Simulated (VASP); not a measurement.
A run of VASP 6.6.1:

File INCAR:

```
ALGO     = Normal         # electronic algorithm
DIPOL    = 0.5 0.5 0.294
EDIFF    = 1E-7           # SCF threshold, eV
ENCUT    = 520            # plane-wave cutoff, eV
GGA      = PE             # functional
IDIPOL   = 3            
ISIF     = 2              # what is computed and relaxed
ISMEAR   = 0              # smearing method
LASPH    = T              # aspherical terms in the spheres
LCHARG   = F              # write CHGCAR
LDIPOL   = T            
LREAL    = F              # projectors in reciprocal space
LWAVE    = F              # write WAVECAR
NBANDS   = 20             # bands
NELM     = 60             # most SCF steps
PREC     = Accurate       # precision mode
SIGMA    = 0.1            # smearing width, eV
```

The input KPOINTS:

```
k-points
0
Gamma
  10 10 1
```

The input POSCAR:

```
SnSe2
1.0
    5.3192302399      0.0000000000      0.0000000000
    0.0000000000      5.3192302399      0.0000000000
    0.0000000000      0.0000000000     23.8000000000
Sn Se
1 2
Direct
    0.0000000000      0.0000000000      0.2941176471
    0.0000000000      0.5000000000      0.2941176471
    0.5000000000      0.0000000000      0.2941176471
```

Potentials or basis: VASP PAW PBE potentials, release 64 (Sn_d, Se).

The run is started by

```bash
$ cat potpaw_PBE.64/Sn_d/POTCAR potpaw_PBE.64/Se/POTCAR > POTCAR
$ mpirun -np 1 vasp_std > vasp.out
```

Hardware: 1 thread of Intel(R) Xeon(R) 6975P-C (Granite Rapids) (shared host).

Problem. Estimate the wall time of this run.

Solution. Run time: 4 min on 1 thread of Intel(R) Xeon(R) 6975P-C (Granite Rapids), on a shared host, peak memory 0.73 GiB. Counts: scf iterations 22, k points 21.
